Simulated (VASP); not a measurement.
# Rh (P6_3/mmc) in VASP: a series of runs

Runs on Rh. Level: r2SCAN. Tasks: single point.

Program: VASP 6.6.1. These are calculated values, not measurements. Logs are shortened: lines on timing, memory, paths and dates and some standing lists are left out, and cuts for length are marked.

## Step 1: The cell of the first run

Symmetry: P6_3/mmc, No. 194, hexagonal system. The conventional cell has a = 2.690 Å, b = 2.690 Å, c = 8.779 Å, α = 90.00°, β = 90.00°, γ = 120.00°. Rh (site symmetry -3m) has 12 Rh at 2.69 Å within 3.5 Å. Rh (site symmetry -6m2) has 12 Rh at 2.69 Å within 3.5 Å.

This isn't the form of Rh at room conditions, which is fcc.

## Step 2: Single point, r2SCAN (13.76 Å³/atom)

File POSCAR:

```
Rh
1.0
    2.6903684778      0.0000000000      0.0000000000
   -1.3451842389      2.3299274473      0.0000000000
    0.0000000000      0.0000000000      8.7794785977
Rh
4
Direct
    0.0000000000      1.0000000000      0.0000000000
    0.0000000000      1.0000000000      0.5000000000
    0.3333333333      0.6666666667      0.2500000000
    0.6666666667      0.3333333333      0.7500000000
```

File INCAR.step1:

```
SYSTEM = Rh
PREC = Accurate
ENCUT = 520
ISMEAR = -1
SIGMA = 0.1
LREAL = .False.
LASPH = .True.
NELM = 80
NBANDS = 38
GGA = PE
ALGO = Normal
EDIFF = 1E-4
LWAVE = .True.
LCHARG = .False.
```

File INCAR.step2:

```
SYSTEM = Rh
PREC = Accurate
ENCUT = 520
EDIFF = 1E-6
ISMEAR = -1
SIGMA = 0.1
LREAL = .False.
LASPH = .True.
NELM = 80
ALGO = Normal
ISIF = 2
LWAVE = .False.
LCHARG = .False.
METAGGA = R2SCAN
LMIXTAU = .True.
NBANDS = 38
ISTART = 1
```

File KPOINTS:

```
regular mesh
0
Gamma
  15 15 4
  0 0 0
```

Potentials or basis: VASP PAW PBE potentials, release 64 (Rh_pv).

Launch:

```
cat potpaw_PBE.64/Rh_pv/POTCAR > POTCAR
cp INCAR.step1 INCAR
mpirun -np 1 vasp_std > vasp.out
cp INCAR.step2 INCAR
mpirun -np 1 vasp_std > vasp.out
```

OUTCAR:

```text
SYSTEM = Rh
   PREC = Accurate
   ENCUT = 520
   EDIFF = 1E-6
   ISMEAR = -1
   LREAL = .False.
   LASPH = .True.
   NELM = 80
   ISIF = 2
   METAGGA = R2SCAN
   ISTART = 1

 ion  position               nearest neighbor table
   1  0.000  0.000  0.000-   3 2.69   4 2.69   3 2.69   4 2.69   4 2.69   3 2.69
   2  0.000  0.000  0.500-   3 2.69   4 2.69   3 2.69   4 2.69   4 2.69   3 2.69
   3  0.333  0.667  0.250-   1 2.69   2 2.69   1 2.69   2 2.69   1 2.69   2 2.69
   4  0.667  0.333  0.750-   1 2.69   2 2.69   1 2.69   2 2.69   1 2.69   2 2.69

  LATTYP: Found a hexagonal cell.
 ALAT       =     2.6903684778
 C/A-ratio  =     3.2632996819

  Lattice vectors:

 A1 = (   2.6903684778,   0.0000000000,   0.0000000000)
 A2 = (  -1.3451842389,   2.3299274473,   0.0000000000)
 A3 = (   0.0000000000,   0.0000000000,   8.7794785977)

Analysis of symmetry for initial positions (statically):
=====================================================================
 Subroutine PRICEL returns:
 Original cell was already a primitive cell.

 Routine SETGRP: Setting up the symmetry group for a
 hexagonal supercell.

 Subroutine GETGRP returns: Found 24 space group operations
 (whereof 12 operations were pure point group operations)
 out of a pool of 24 trial point group operations.

The static configuration has the point symmetry D_3d.
 The point group associated with its full space group is D_6h.

Analysis of symmetry for dynamics (positions and initial velocities):
=====================================================================
 Subroutine PRICEL returns:
 Original cell was already a primitive cell.

 Routine SETGRP: Setting up the symmetry group for a
 hexagonal supercell.

 Subroutine GETGRP returns: Found 24 space group operations
 (whereof 12 operations were pure point group operations)
 out of a pool of 24 trial point group operations.

The dynamic configuration has the point symmetry D_3d.
 The point group associated with its full space group is D_6h.

 Subroutine INISYM returns: Found 24 space group operations
 (whereof 12 operations are pure point group operations),
 and found     1 'primitive' translations

----------------------------------------------------------------------------------------

                                     Primitive cell

  volume of cell :      55.0330

  direct lattice vectors                    reciprocal lattice vectors
     2.690368478  0.000000000  0.000000000     0.371696297  0.214598957  0.000000000
    -1.345184239  2.329927447  0.000000000     0.000000000  0.429197914  0.000000000
     0.000000000  0.000000000  8.779478598     0.000000000  0.000000000  0.113901980

  length of vectors
     2.690368478  2.690368478  8.779478598     0.429197914  0.429197914  0.113901980

  position of ions in fractional coordinates (direct lattice)
     0.000000000  0.000000000  0.000000000
     0.000000000  0.000000000  0.500000000
     0.333333333  0.666666667  0.250000000
     0.666666667  0.333333333  0.750000000

  ion indices of the primitive-cell ions
   primitive index   ion index
                 1           1
                 2           2
                 3           3
                 4           4

----------------------------------------------------------------------------------------

 KPOINTS: regular mesh

Automatic generation of k-mesh.
 Grid dimensions read from file:
 generate k-points for:   15   15    4

 Generating k-lattice:

  Cartesian coordinates                     Fractional coordinates (reciprocal lattice)
     0.024779753  0.014306597  0.000000000     0.066666667  0.000000000  0.000000000
     0.000000000  0.028613194  0.000000000     0.000000000  0.066666667  0.000000000
     0.000000000  0.000000000  0.028475495     0.000000000  0.000000000  0.250000000

  Length of vectors
     0.028613194  0.028613194  0.028475495

  Shift w.r.t. Gamma in fractional coordinates (k-lattice)
     0.000000000  0.000000000  0.000000000

 Subroutine IBZKPT returns following result:
 ===========================================

 Found     81 irreducible k-points:

 Following reciprocal coordinates:
            Coordinates               Weight
  0.000000  0.000000  0.000000      1.000000
  0.066667  0.000000  0.000000      6.000000
  0.133333  0.000000  0.000000      6.000000
  0.200000  0.000000  0.000000      6.000000
  0.266667  0.000000  0.000000      6.000000
  0.333333  0.000000  0.000000      6.000000
[... 16 lines left out ...]
  0.333333  0.200000  0.000000     12.000000
  0.400000  0.200000  0.000000      6.000000
 [... further k-points ...]
   k-points           NKPTS =     81   k-points in BZ     NKDIM =     81   number of bands    NBANDS=     38
   number of dos      NEDOS =    301   number of ions     NIONS =      4
   total plane-waves  NPLWV =  28000
   dimension x,y,z NGX =    20 NGY =   20 NGZ =   70
   dimension x,y,z NGXF=    40 NGYF=   40 NGZF=  140
   ions per type =               4
   NGX,Y,Z   is equivalent  to a cutoff of  12.36, 12.36, 13.26 a.u.
   NGXF,Y,Z  is equivalent  to a cutoff of  24.72, 24.72, 26.51 a.u.
 SYSTEM =  Rh
   PREC   = accura    normal or accurate (medium, high low for compatibility)
   ISTART =      1    job   : 0-new  1-cont  2-samecut
   ICHARG =      0    charge: 1-file 2-atom 10-const
   ISPIN  =      1    spin polarized calculation?
   LNONCOLLINEAR =      F non collinear calculations
   LSORBIT =      F    spin-orbit coupling
   LASPH  =      T    aspherical Exc in radial PAW
   ENCUT  =  520.0 eV  38.22 Ry    6.18 a.u.   5.00  5.00 16.32*2*pi/ulx,y,z
   NELM   =     80;   NELMIN=  2; NELMDL=  0     # of ELM steps
   EDIFF  = 0.1E-05   stopping-criterion for ELM
   LREAL  =      F    real-space projection
   EDIFFG = 0.1E-04   stopping-criterion for IOM
   NSW    =      0    number of steps for IOM
   IBRION =     -1    ionic relax: 0-MD 1-quasi-New 2-CG
   NFREE  =      0    steps in history (QN), initial steepest desc. (CG)
   ISIF   =      2    stress and relaxation
   ISYM   =      2    0-nonsym 1-usesym 2-fastsym
   POTIM  = 0.5000    time-step for ionic-motion
   TEBEG  =    0.0;   TEEND  =   0.0 temperature during run
   PSTRESS=    0.0 pullay stress
   NELECT =      60.0000    total number of electrons
   NUPDOWN=      -1.0000    fix difference up-down
   EMIN   =  10.00;   EMAX   =-10.00  energy-range for DOS
   EFERMI =   0.00;   METHOD = LEGACY
   ISMEAR =    -1;   SIGMA  =   0.10  broadening in eV -4-tet -1-fermi 0-gaus
   EFERMI_NEDOS =   21; number of points for ismear=-14 and -15
   IALGO  =     38    algorithm
   IMIX   =      4    mixing-type and parameters
     AMIX     =   0.40;   BMIX     =  1.00
     AMIX_MAG =   1.60;   BMIX_MAG =  1.00
  volume/ion in A,a.u.               =      13.76        92.85
  Fermi-wavevector in a.u.,A,eV,Ry     =   1.684939  3.184074 38.627223  2.839021
  Thomas-Fermi vector in A             =   2.767872
   LORBIT       =      0    0 simple, 1 ext, 2 COOP (PROOUT), +10 PAW based schemes
   METAGGA = R2SCAN    functional components
   LHFCALC =     F    Hartree Fock is set to
   AEXX    =    0.0000 exact exchange contribution
   IVDW    =     0    specifies the selected vdW correction
   LEPSILON=     F    determine dielectric tensor
   LRPA    =     F    only Hartree local field effects (RPA)
 non-spin polarized calculation
  energy-cutoff  :      520.00
  volume of cell :       55.03
 maximum number of plane-waves:      1513
 NGX is ok and might be reduce to    20

 number of electron      59.9999993 magnetization

 Free energy of the ion-electron system (eV)
  ---------------------------------------------------
  ext. energy  EPLUGINS =         0.00000000
  ---------------------------------------------------
  free energy    TOTEN  =       -96.55011463 eV

  energy without entropy =      -96.36958403  energy(sigma->0) =      -96.45984933

 E-fermi :  11.7429     XC(G=0): -15.2003

 val. band max:       11.7361139449   @ k =   0.1333   0.1333   0.0000
 cond. band min:      11.7436501949   @ k =   0.3333   0.2000   0.5000
 fundamental gap:      0.0075362499
 Fermi energy:        11.7429054629

 k-point     1 :       0.0000    0.0000    0.0000
  band No.  band energies     occupation
      1     -36.8386      2.00000
      2     -36.4556      2.00000
      3     -36.4495      2.00000
      4     -36.1636      2.00000
      5     -36.1636      2.00000
      6     -36.1191      2.00000
[... 30 lines left out ...]
     37      20.7836      0.00000
     38      26.9032      0.00000

 k-point     2 :       0.0667    0.0000    0.0000
  band No.  band energies     occupation
      1     -36.8275      2.00000
      2     -36.4583      2.00000
      3     -36.4528      2.00000
      4     -36.1894      2.00000
      5     -36.1718      2.00000
      6     -36.1388      2.00000
[... 30 lines left out ...]
     37      20.7578      0.00000
     38      27.0843      0.00000

 k-point     3 :       0.1333    0.0000    0.0000
  band No.  band energies     occupation
      1     -36.7955      2.00000
      2     -36.4707      2.00000
      3     -36.4684      2.00000
      4     -36.2605      2.00000
      5     -36.1948      2.00000
      6     -36.1928      2.00000
[... 30 lines left out ...]
     37      20.6927      0.00000
     38      27.5137      0.00000

 k-point     4 :       0.2000    0.0000    0.0000
  band No.  band energies     occupation
      1     -36.7462      2.00000
      2     -36.5132      2.00000
      3     -36.5056      2.00000
      4     -36.3612      2.00000
      5     -36.2847      2.00000
      6     -36.2278      2.00000
[... 30 lines left out ...]
     37      20.6262      0.00000
     38      27.4758      0.00000
[... 703 lines left out ...]
      4     -36.5815      2.00000
      5     -36.5431      2.00000
      6     -36.4252      2.00000
[... 30 lines left out ...]
     37      22.2023      0.00000
     38      22.3451      0.00000

 k-point    23 :       0.3333    0.2000    0.0000
  band No.  band energies     occupation
      1     -36.7499      2.00000
      2     -36.7177      2.00000
      3     -36.6425      2.00000
      4     -36.6108      2.00000
      5     -36.4947      2.00000
      6     -36.4535      2.00000
[... 30 lines left out ...]
     37      22.1480      0.00000
     38      22.2577      0.00000

 k-point    24 :       0.4000    0.2000    0.0000
  band No.  band energies     occupation
      1     -36.7628      2.00000
      2     -36.7277      2.00000
      3     -36.6513      2.00000
      4     -36.6225      2.00000
      5     -36.4747      2.00000
      6     -36.4575      2.00000
[... 30 lines left out ...]
     37      21.5553      0.00000
     38      21.5591      0.00000

 [... further k-points ...]

------------------------ aborting loop because EDIFF is reached ----------------------------------------

  FORCE on cell =-STRESS in cart. coord.  units (eV):
  Direction    XX          YY          ZZ          XY          YZ          ZX
  --------------------------------------------------------------------------------------
  -------------------------------------------------------------------------------------
  Total        0.4136459      0.4136459      0.4014181     -0.0000000      0.0000000     -0.0000000
  in kB       12.0424947     12.0424947     11.6865044     -0.0000000      0.0000000     -0.0000000
  external PRESSURE =      11.9238313 kB  Pullay stress =       0.0000000 kB

 VOLUME and BASIS-vectors are now :
 -----------------------------------------------------------------------------
  energy-cutoff  :      520.00
  volume of cell :       55.03
      direct lattice vectors                 reciprocal lattice vectors
     2.690368478  0.000000000  0.000000000     0.371696297  0.214598957  0.000000000
    -1.345184239  2.329927447  0.000000000     0.000000000  0.429197914  0.000000000
     0.000000000  0.000000000  8.779478598     0.000000000  0.000000000  0.113901980

 POSITION                                       TOTAL-FORCE (eV/Angst)
 -----------------------------------------------------------------------------------
      0.00000      0.00000      0.00000         0.000000      0.000000      0.000000
      0.00000      0.00000      4.38974         0.000000      0.000000      0.000000
     -0.00000      1.55328      2.19487        -0.000000      0.000000     -0.000000
      1.34518      0.77664      6.58461         0.000000     -0.000000      0.000000
 -----------------------------------------------------------------------------------
    total drift:                                0.000000     -0.000000      0.000000

  FREE ENERGIE OF THE ION-ELECTRON SYSTEM (eV)
  ---------------------------------------------------
  free  energy   TOTEN  =       -96.5501146284 eV

  energy  without entropy=      -96.3695840286  energy(sigma->0) =      -96.45984933
```

Wall time 19 min (1 thread of Intel Xeon 8259CL, shared host); peak memory 0.25 GiB.

Results:

- Free energy: -96.5501 eV
- Pressure: 1.2 GPa
- Band gap on the k mesh: zero (bands 30 and 31 overlap by 1.98 eV)

Caveat: the PAW data sets were made with another functional, which shifts forces and pressure a little.

## Step 3: Single point, r2SCAN (14.31 Å³/atom)

This run uses another cell than the first one, of 14.31 Å³/atom.

File POSCAR:

```
Rh
1.0
    2.7257721230      0.0000000000      0.0000000000
   -1.3628860615      2.3605879034      0.0000000000
    0.0000000000      0.0000000000      8.8950113019
Rh
4
Direct
    0.0000000000      1.0000000000      0.0000000000
    0.0000000000      1.0000000000      0.5000000000
    0.3333333333      0.6666666667      0.2500000000
    0.6666666667      0.3333333333      0.7500000000
```

File INCAR.step1:

```
PREC = Accurate ; ENCUT = 520
ISMEAR = -1 ; SIGMA = 0.1
LREAL = F ; LASPH = T
NELM = 100 ; NBANDS = 38
GGA = PE ; ALGO = Normal
EDIFF = 1E-4 ; LWAVE = T
LCHARG = F
```

File INCAR.step2:

```
PREC = Accurate ; ENCUT = 520
EDIFF = 1E-6 ; ISMEAR = -1
SIGMA = 0.1 ; LREAL = F
LASPH = T ; NELM = 100
ALGO = Normal ; ISIF = 2
LWAVE = F ; LCHARG = F
METAGGA = R2SCAN ; LMIXTAU = T
NBANDS = 38 ; ISTART = 1
```

File KPOINTS:

```
Automatic mesh
0
Gamma
  15 15 4
```

Potentials or basis: VASP PAW PBE potentials, release 64 (Rh_pv).

Launch:

```
cat potpaw_PBE.64/Rh_pv/POTCAR > POTCAR
cp INCAR.step1 INCAR
mpirun -np 1 vasp_std > vasp.out
cp INCAR.step2 INCAR
mpirun -np 1 vasp_std > vasp.out
```

Run time: 15 min. Hardware: 1 thread of Intel Xeon 8259CL, shared host; peak memory 0.26 GiB.

It converged, with:

```
Free energy            : -96.4957 eV
Pressure               : -8.9 GPa
Band gap on the k mesh : zero (bands 30 and 31 overlap by 1.87 eV)
```

Stress tensor (GPa, compression positive):
```
-8.83  0.00  0.00
 0.00 -8.83  0.00
 0.00  0.00 -8.96
```

Levels at points of the mesh, in eV from the Fermi level:
```
           k point  band 28  band 29  band 30  band 31  band 32  band 33
(0.00, 0.00, 0.00)    -1.44    -1.44    -0.85    -0.85    -0.35    -0.35
(0.00, 0.00, 0.50)    -1.13    -1.13    -1.13    -0.96    -0.96     0.07
```

Caveat: the cell stands under tension; the PAW data sets were made with another functional, which shifts forces and pressure a little.
